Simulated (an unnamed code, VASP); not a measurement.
# One calculation of BaTe, two programs

```xyz
4
Lattice="4.8954 0.0000 0.0000 -2.4477 4.2395 0.0000 0.0000 0.0000 8.5841" Properties=species:S:1:pos:R:3 pbc="T T T"
Ba    0.0000    0.0000    0.0000
Ba    0.0000    0.0000    4.2920
Te    0.0000    2.8263    2.1460
Te    2.4477    1.4132    6.4381
```

Alike in both runs: task single point; functional LDA; k mesh 6 × 6 × 2; no spin polarisation.

|  | VASP | unnamed code |
| --- | --- | --- |
| version | VASP 6.6.1 | unnamed code |
| potentials or method | VASP PAW LDA potentials, release 64 (Ba_sv, Te) | plane waves, PAW |
| plane-wave cutoff (eV) | 500 | 420 |
| occupations | gaussian, width 0.01 eV | fixed |
| valence electrons in the cell | 32 | 52 |

```tsv
	VASP	unnamed code	unnamed code less VASP
gap on the k mesh at the Fermi level (eV)	1.53	1.62	+0.088
```

LDA's correlation is that of Perdew and Zunger in VASP and of Perdew and Wang (1992) in the unnamed code. VASP's potentials hold 32 valence electrons a cell and the unnamed code's 52, so a difference there can come from the potentials and not from the codes.

Spin-orbit coupling is off throughout.

Cost of the runs:

|  | VASP | unnamed code |
| --- | --- | --- |
| wall time | not given | 10 s |
| run on | 1 core | 4 threads |
| processor | Intel Xeon 8259CL | Arm Neoverse V2 |
| launch command | `mpirun -np 1 vasp_std > vasp.out` | `dft run input.yaml --threads 4 --pin off --max-ram 3686MiB --backend cpu --events-out ev --progress --plain --runs-dir out` |

Each run was timed once on a shared host, so it is rough. A run may also have computed things that aren't shown. The unnamed code was a development build. These times show the scale of the cost.
